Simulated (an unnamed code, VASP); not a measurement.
**Cr in VASP and in the unnamed code**

The input INCAR:

```
ALGO = Normal
DIPOL = 0.5 0.5 0.500
EDIFF = 1E-7
EDIFFG = -0.01
ENCUT = 450
GGA = PE
GGA_COMPAT = F
IBRION = 2
IDIPOL = 3
ISIF = 2
ISMEAR = -1
ISPIN = 2
KPAR = 4
LASPH = T
LCHARG = F
LDIPOL = T
LMAXMIX = 4
LORBIT = 11
LREAL = F
LWAVE = F
MAGMOM = 2 2 2 2
NELM = 200
NELMDL = -8
NELMIN = 4
NSW = 60
PREC = Accurate
SIGMA = 0.08
```

The input KPOINTS:

```
k-points
0
Gamma
  10 10 1
```

The input POSCAR:

```
Cr
1.0
    4.0283716202      0.0000000000      0.0000000000
   -2.0141858101      3.4886721590      0.0000000000
    0.0000000000      0.0000000000     15.4669000000
Cr
4
Direct
    0.0000000000      0.0000000000      0.4202534528
    0.3333333340      0.6666666660      0.4734178174
    0.6666666670      0.3333333330      0.5265821823
    0.0000000000      0.0000000000      0.5797465472
```

Input for the unnamed code:

```yaml
crystal:
  lattice:
    - [4.0283716202, 0.0, 0.0]
    - [-2.0141858101, 3.488672159, 0.0]
    - [0.0, 0.0, 15.4669]
  atoms:
    - { symbol: Cr, position: [0.0, 0.0, 0.4202534528], spin: 2.0 }
    - { symbol: Cr, position: [0.333333334, 0.666666666, 0.4734178174], spin: 2.0 }
    - { symbol: Cr, position: [0.666666667, 0.333333333, 0.5265821823], spin: 2.0 }
    - { symbol: Cr, position: [0.0, 0.0, 0.5797465472], spin: 2.0 }
magnetization:
  spin_polarized: true
kpoints:
  mp_grid: { grid: [10, 10, 1] }
scf:
  occupations: { method: fermi_dirac, width: 0.08 }
hamiltonian:
  xc: pbe
  pseudopotentials: { kind: paw }
output:
  forces: true
  stress: true
  eigenvalues: true
relax:
  f_tol: 0.01
  max_steps: 40
efield:
  axis: 3
  amplitude: 0
  dipole_correction: true
```

Alike in both runs: task relaxation of the atoms; functional PBE; k mesh 10 × 10 × 1; occupations fermi-dirac, width 0.08 eV; collinear spin.

|  | VASP | unnamed code |
| --- | --- | --- |
| version | VASP 6.6.1 | unnamed code |
| potentials or method | VASP PAW PBE potentials, release 64 (Cr_pv) | PAW with the unnamed code's default frozen-core files, scalar-relativistic |
| plane-wave cutoff (eV) | 450 | 420 |
| valence electrons in the cell | 48 | 56 |

The unnamed code gave:

```
net moment per atom (μB)                                      : 0.00
size of the moment on the site where the two differ most (μB) : 2.54
```

Task: Which values does VASP return?

Result: net moment per atom (μB): 0.96; size of the moment on the site where the two differ most (μB): 3.17.

The net moments are unlike, so the other rows may belong to different states. Site moments also hang on the region over which each program counts them. VASP's potentials hold 48 valence electrons a cell and the unnamed code's 56, so a difference there can come from the potentials and not from the codes. The unnamed code's warnings: seeded moment not kept, stress scf threshold loose, vacuum density over bound.

Cost of the runs:

|  | VASP | unnamed code |
| --- | --- | --- |
| wall time | not given | 96 s |
| run on | 4 cores (one MPI rank each) | 2 threads |
| processor | Intel Xeon Platinum 8259CL (Skylake/Cascade Lake) | Arm Neoverse V1 |
| launch command | `mpirun -np 4 vasp_std > vasp.out` | `dft run input.yaml --threads 2 --pin off --max-ram 4096MiB --backend cpu --events-out ev --progress --plain --runs-dir out` |

Each run was timed once on a host shared with other jobs, which can slow it. The unnamed code's time covers its whole relaxation, of 5 steps. The unnamed code was a development build.
